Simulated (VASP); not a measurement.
# Se (Im-3m) in VASP: further runs

Runs on Se. Level: PBEsol. Tasks: relaxation of cell and atoms, single point.

Program: VASP 6.6.1. These are calculated values, not measurements. Logs are shortened: lines on timing, memory, paths and dates and some standing lists are left out, and cuts for length are marked.

## 1. The cell of the first run

Symmetry: Im-3m, No. 229, cubic system. Conventional cell: a = 2.978 Å, b = 2.978 Å, c = 2.978 Å, α = 90.00°, β = 90.00°, γ = 90.00°. Within 3.4 Å of Se (site symmetry m-3m) lie 14 Se at 2.58 to 2.98 Å.

This isn't the form of Se at room conditions, which is trigonal, of chains.

## 2. Relaxation of cell and atoms, PBEsol, target pressure 75 GPa, at which the enthalpy is minimised

Contents of INCAR:

```
  PREC = Accurate
  ENCUT = 500
  EDIFF = 1E-7
  ISMEAR = 0
  SIGMA = 0.1
  LREAL = F
  LASPH = T
  NELM = 120
  ALGO = Normal
  ISIF = 3
  LWAVE = F
  LCHARG = F
  GGA = PS
  IBRION = 2
  NSW = 70
  EDIFFG = -0.004
  PSTRESS = 750.0
  GGA_COMPAT = F
  NELMIN = 4
```

Contents of KPOINTS:

```
Automatic mesh
0
Gamma
  20 20 20
```

Contents of POSCAR:

```
Se
1.0
   -1.4889796304      1.4889796304      1.4889796304
    1.4889796304     -1.4889796304      1.4889796304
    1.4889796304      1.4889796304     -1.4889796304
Se
1
Direct
    0.0000000000      0.0000000000      0.0000000000
```

Potentials or basis: VASP PAW PBE potentials, release 64 (Se).

On the command line:

```sh
$ cat potpaw_PBE.64/Se/POTCAR > POTCAR
$ mpirun -np 1 vasp_std > vasp.out
```

OUTCAR:

```text
PREC = Accurate
   ENCUT = 500
   EDIFF = 1E-7
   ISMEAR = 0
   LREAL = F
   LASPH = T
   NELM = 120
   ISIF = 3
   GGA = PS
   IBRION = 2
   NSW = 70
   EDIFFG = -0.004
   PSTRESS = 750.0
   NELMIN = 4

 ion  position               nearest neighbor table
   1  0.000  0.000  0.000-

  LATTYP: Found a body centered cubic cell.
 ALAT       =     2.9779592608

  Lattice vectors:

 A1 = (  -1.4889796304,   1.4889796304,   1.4889796304)
 A2 = (   1.4889796304,  -1.4889796304,   1.4889796304)
 A3 = (   1.4889796304,   1.4889796304,  -1.4889796304)

Analysis of symmetry for initial positions (statically):
=====================================================================
 Subroutine PRICEL returns:
 Original cell was already a primitive cell.

 Routine SETGRP: Setting up the symmetry group for a
 body centered cubic supercell.

 Subroutine GETGRP returns: Found 48 space group operations
 (whereof 48 operations were pure point group operations)
 out of a pool of 48 trial point group operations.

The static configuration has the point symmetry O_h .

Analysis of symmetry for dynamics (positions and initial velocities):
=====================================================================
 Subroutine PRICEL returns:
 Original cell was already a primitive cell.

 Routine SETGRP: Setting up the symmetry group for a
 body centered cubic supercell.

 Subroutine GETGRP returns: Found 48 space group operations
 (whereof 48 operations were pure point group operations)
 out of a pool of 48 trial point group operations.

The dynamic configuration has the point symmetry O_h .

 Subroutine INISYM returns: Found 48 space group operations
 (whereof 48 operations are pure point group operations),
 and found     1 'primitive' translations

----------------------------------------------------------------------------------------

                                     Primitive cell

  volume of cell :      13.2046

  direct lattice vectors                    reciprocal lattice vectors
    -1.488979630  1.488979630  1.488979630     0.000000000  0.335800430  0.335800430
     1.488979630 -1.488979630  1.488979630     0.335800430  0.000000000  0.335800430
     1.488979630  1.488979630 -1.488979630     0.335800430  0.335800430  0.000000000

  length of vectors
     2.578988371  2.578988371  2.578988371     0.474893522  0.474893522  0.474893522

  position of ions in fractional coordinates (direct lattice)
     0.000000000  0.000000000  0.000000000

  ion indices of the primitive-cell ions
   primitive index   ion index
                 1           1

----------------------------------------------------------------------------------------

 KPOINTS: Automatic mesh

Automatic generation of k-mesh.
 Grid dimensions read from file:
 generate k-points for:   20   20   20

 Generating k-lattice:

  Cartesian coordinates                     Fractional coordinates (reciprocal lattice)
     0.000000000  0.016790021  0.016790021     0.050000000  0.000000000  0.000000000
     0.016790021  0.000000000  0.016790021     0.000000000  0.050000000  0.000000000
     0.016790021  0.016790021  0.000000000     0.000000000  0.000000000  0.050000000

  Length of vectors
     0.023744676  0.023744676  0.023744676

  Shift w.r.t. Gamma in fractional coordinates (k-lattice)
     0.000000000  0.000000000  0.000000000

 Subroutine IBZKPT returns following result:
 ===========================================

 Found    256 irreducible k-points:

 Following reciprocal coordinates:
            Coordinates               Weight
  0.000000  0.000000  0.000000      1.000000
  0.050000  0.000000  0.000000     12.000000
  0.100000  0.000000  0.000000     12.000000
  0.150000  0.000000  0.000000     12.000000
  0.200000  0.000000  0.000000     12.000000
  0.250000  0.000000  0.000000     12.000000
[... 16 lines left out ...]
  0.200000  0.100000  0.000000     48.000000
  0.250000  0.100000 -0.000000     48.000000
 [... further k-points ...]
   k-points           NKPTS =    256   k-points in BZ     NKDIM =    256   number of bands    NBANDS=      7
   number of dos      NEDOS =    301   number of ions     NIONS =      1
   total plane-waves  NPLWV =   8000
   dimension x,y,z NGX =    20 NGY =   20 NGZ =   20
   dimension x,y,z NGXF=    40 NGYF=   40 NGZF=   40
   ions per type =               1
   NGX,Y,Z   is equivalent  to a cutoff of  12.89, 12.89, 12.89 a.u.
   NGXF,Y,Z  is equivalent  to a cutoff of  25.78, 25.78, 25.78 a.u.
 SYSTEM =  unknown system
   PREC   = accura    normal or accurate (medium, high low for compatibility)
   ISTART =      0    job   : 0-new  1-cont  2-samecut
   ICHARG =      2    charge: 1-file 2-atom 10-const
   ISPIN  =      1    spin polarized calculation?
   LNONCOLLINEAR =      F non collinear calculations
   LSORBIT =      F    spin-orbit coupling
   LASPH  =      T    aspherical Exc in radial PAW
   ENCUT  =  500.0 eV  36.75 Ry    6.06 a.u.   4.70  4.70  4.70*2*pi/ulx,y,z
   NELM   =    120;   NELMIN=  4; NELMDL= -5     # of ELM steps
   EDIFF  = 0.1E-06   stopping-criterion for ELM
   LREAL  =      F    real-space projection
   EDIFFG = -.4E-02   stopping-criterion for IOM
   NSW    =     70    number of steps for IOM
   IBRION =      2    ionic relax: 0-MD 1-quasi-New 2-CG
   NFREE  =      1    steps in history (QN), initial steepest desc. (CG)
   ISIF   =      3    stress and relaxation
   ISYM   =      2    0-nonsym 1-usesym 2-fastsym
   POTIM  = 0.5000    time-step for ionic-motion
   TEBEG  =    0.0;   TEEND  =   0.0 temperature during run
   PSTRESS=  750.0 pullay stress
   NELECT =       6.0000    total number of electrons
   NUPDOWN=      -1.0000    fix difference up-down
   EMIN   =  10.00;   EMAX   =-10.00  energy-range for DOS
   EFERMI =   0.00;   METHOD = LEGACY
   ISMEAR =     0;   SIGMA  =   0.10  broadening in eV -4-tet -1-fermi 0-gaus
   EFERMI_NEDOS =   21; number of points for ismear=-14 and -15
   IALGO  =     38    algorithm
   IMIX   =      4    mixing-type and parameters
     AMIX     =   0.40;   BMIX     =  1.00
     AMIX_MAG =   1.60;   BMIX_MAG =  1.00
  volume/ion in A,a.u.               =      13.20        89.11
  Fermi-wavevector in a.u.,A,eV,Ry     =   1.258587  2.378384 21.552181  1.584041
  Thomas-Fermi vector in A             =   2.392189
   LORBIT       =      0    0 simple, 1 ext, 2 COOP (PROOUT), +10 PAW based schemes
   GGA     = PS    functional components
   LHFCALC =     F    Hartree Fock is set to
   AEXX    =    0.0000 exact exchange contribution
   IVDW    =     0    specifies the selected vdW correction
   LEPSILON=     F    determine dielectric tensor
   LRPA    =     F    only Hartree local field effects (RPA)
 conjugate gradient relaxation of ions
 non-spin polarized calculation
 Gauss-broadening in eV      SIGMA  =   0.10
  energy-cutoff  :      500.00
  volume of cell :       13.20
 maximum number of plane-waves:       370
   NGX =  9   NGY =  9   NGZ =  9

--------------------------------------- Ionic step        1  -------------------------------------------

 number of electron       6.0000000 magnetization

 Free energy of the ion-electron system (eV)
  ---------------------------------------------------
  ext. energy  EPLUGINS =         0.00000000
  ---------------------------------------------------
  free energy    TOTEN  =        -2.36730406 eV

  energy without entropy =       -2.36308836  energy(sigma->0) =       -2.36519621

------------------------ aborting loop because EDIFF is reached ----------------------------------------

  FORCE on cell =-STRESS in cart. coord.  units (eV):
  Direction    XX          YY          ZZ          XY          YZ          ZX
  --------------------------------------------------------------------------------------
  -------------------------------------------------------------------------------------
  Total        6.2723311      6.2723311      6.2723311      0.0000000      0.0000000      0.0000000
  in kB      761.0501813    761.0501813    761.0501813      0.0000000      0.0000000      0.0000000
  external PRESSURE =      11.0501813 kB  Pullay stress =     750.0000000 kB
[... 59 lines left out ...]
  enthalpy is  TOTEN    =         3.8153388971 eV   P V=        6.2630906337

--------------------------------------- Ionic step        3  -------------------------------------------

 number of electron       6.0000000 magnetization

 Free energy of the ion-electron system (eV)
  ---------------------------------------------------
  ext. energy  EPLUGINS =         0.00000000
  ---------------------------------------------------
  free energy    TOTEN  =        -2.38628715 eV

  energy without entropy =       -2.38207506  energy(sigma->0) =       -2.38418110

 E-fermi :  11.8271     XC(G=0): -12.7372

 val. band max:       11.8218560636   @ k =   0.5000   0.5000   0.0500
 cond. band min:      11.8463577683   @ k =  -0.2000   0.3000   0.0500
 fundamental gap:      0.0245017047
 Fermi energy:        11.8270518939

 k-point     1 :       0.0000    0.0000    0.0000
  band No.  band energies     occupation
      1      -9.3735      2.00000
      2      17.6470      0.00000
      3      17.6470      0.00000
      4      17.6470      0.00000
      5      25.2864      0.00000
      6      25.2864      0.00000
      7      25.2864      0.00000
[... 221 lines left out ...]
 k-point    24 :       0.2500    0.1000   -0.0000
  band No.  band energies     occupation
      1      -6.2299      2.00000
      2       7.1026      2.00000
      3      11.9445      0.09680
      4      14.9969      0.00000
      5      21.1235      0.00000
      6      22.8045      0.00000
      7      27.0455      0.00000

 [... further k-points ...]
[... 5 lines left out ...]
  --------------------------------------------------------------------------------------
  -------------------------------------------------------------------------------------
  Total        6.2004403      6.2004403      6.2004403      0.0000000     -0.0000000     -0.0000000
  in kB      750.0405463    750.0405463    750.0405463      0.0000000     -0.0000000     -0.0000000
  external PRESSURE =       0.0405463 kB  Pullay stress =     750.0000000 kB
[... 16 lines left out ...]
  FREE ENERGIE OF THE ION-ELECTRON SYSTEM (eV)
  ---------------------------------------------------
  free  energy   TOTEN  =        -2.3862871499 eV

  energy  without entropy=       -2.3820750586  energy(sigma->0) =       -2.38418110

  enthalpy is  TOTEN    =         3.8138179241 eV   P V=        6.2001050740

 reached required accuracy - stopping structural energy minimisation
```

Run time: 72 s. Hardware: 1 thread of Intel Xeon 8481C, shared host; peak memory 0.14 GiB.

What came out:

* Free energy: -2.3863 eV
* Relaxed volume: 13.24 Å³/atom
* Relaxed cell: a = 2.582 Å, b = 2.582 Å, c = 2.582 Å, α = 109.47°, β = 109.47°, γ = 109.47°
* Space group after relaxing (to 0.1 Å): Im-3m (No. 229)
* Energy change on relaxing (the run minimises the enthalpy): -19.0 meV/atom
* Ionic steps: 3
* Pressure after relaxing: 75.0 GPa
* Band gap on the k mesh: zero (bands 3 and 4 overlap by 12.61 eV)

Step by step:
```csv
step,energy change (eV),largest force (eV/Å),pressure (GPa),volume (Å³)
1,0.0000,0.0000,76.11,13.20
2,-0.0804,0.0000,71.41,13.38
3,-0.0190,0.0000,75.00,13.24
```

Final structure:
```
Se
1.0
    -1.49049    1.49049    1.49049
     1.49049   -1.49049    1.49049
     1.49049    1.49049   -1.49049
Se
1
Direct
  0.00000 0.00000 0.00000
```

Caveat: the cell is relaxed towards a set pressure, so the run minimises the enthalpy, not the energy; the PAW data sets were made with another functional, which shifts forces and pressure a little.

(Continued in part 2 of 2.)

The gap in the log of VASP goes by the Fermi energy; the results here count the filled bands.